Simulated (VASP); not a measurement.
Zn4SiN: single point with PBE

Crystal: Zn4SiN.

```
CELL_PARAMETERS angstrom
4.02026 0.00000 0.00000
0.00000 4.02026 0.00000
0.00000 0.00000 5.69772
ATOMIC_POSITIONS crystal
Zn 0.50000 0.00000 0.75658
Zn 0.00000 0.50000 0.24342
Zn 0.50000 0.00000 0.24342
Zn 0.00000 0.50000 0.75658
Si 0.50000 0.50000 0.50000
N 0.00000 0.00000 0.00000
```

The cell was generated, and may not be a known phase.

```
Program             : VASP 6.6.1
Task                : single point
Functional          : PBE
Potentials or basis : VASP PAW PBE potentials, release 64 (Zn, Si, N)
Cutoff              : 520 eV
k mesh              : 4 × 4 × 4
Occupations         : gaussian, width 0.1 eV
Spin                : no spin polarisation
```

```yaml
Pressure: -2.0 GPa
Largest_force: 0.554 eV/Å
Band_gap_on_the_k_mesh: zero (an odd number of electrons rules out a gap without spin polarisation)
```

Forces on the atoms (eV/Å):
```
Zn   0.000  0.000  0.554
Zn   0.000  0.000 -0.554
Zn   0.000  0.000 -0.554
Zn   0.000  0.000  0.554
Si   0.000  0.000  0.000
N    0.000  0.000  0.000
```

Stress tensor (GPa, compression positive):
```
-1.41  0.00  0.00
 0.00 -1.41  0.00
 0.00  0.00 -3.18
```

Levels at points of the mesh, in eV from the Fermi level:
| k point | band 24 | band 25 | band 26 | band 27 | band 28 | band 29 | band 30 | band 31 | band 32 | band 33 |
| --- | --- | --- | --- | --- | --- | --- | --- | --- | --- | --- |
| (0.00, 0.00, 0.00) | -3.13 | -3.13 | -1.79 | -0.53 | -0.21 | -0.07 | -0.07 | 2.27 | 2.82 | 2.82 |
| (0.50, 0.00, 0.00) | -4.10 | -3.97 | -3.74 | -2.09 | -0.33 | 0.79 | 1.64 | 1.91 | 2.79 | 4.90 |
| (0.50, 0.50, 0.00) | -5.24 | -3.27 | -3.09 | -3.09 | -2.81 | -0.29 | -0.18 | -0.18 | 1.81 | 4.47 |
| (0.00, 0.00, 0.50) | -2.51 | -2.51 | -2.47 | -1.15 | -1.15 | 0.21 | 1.36 | 1.66 | 2.92 | 3.59 |
| (0.50, 0.00, 0.50) | -6.50 | -2.20 | -1.99 | -1.53 | -1.12 | -0.05 | 1.73 | 3.39 | 3.53 | 3.91 |
| (0.50, 0.50, 0.50) | -4.72 | -4.68 | -4.68 | -3.90 | -3.82 | 1.80 | 1.80 | 2.03 | 2.81 | 5.22 |

Run time: 37 s on 1 thread of Oxide Virtual Turin-like Processor (shared host), peak memory 0.18 GiB.

Caveat: the k points lie up to 0.39 Å⁻¹ apart, too coarse for converged energies and pressures of a metal.
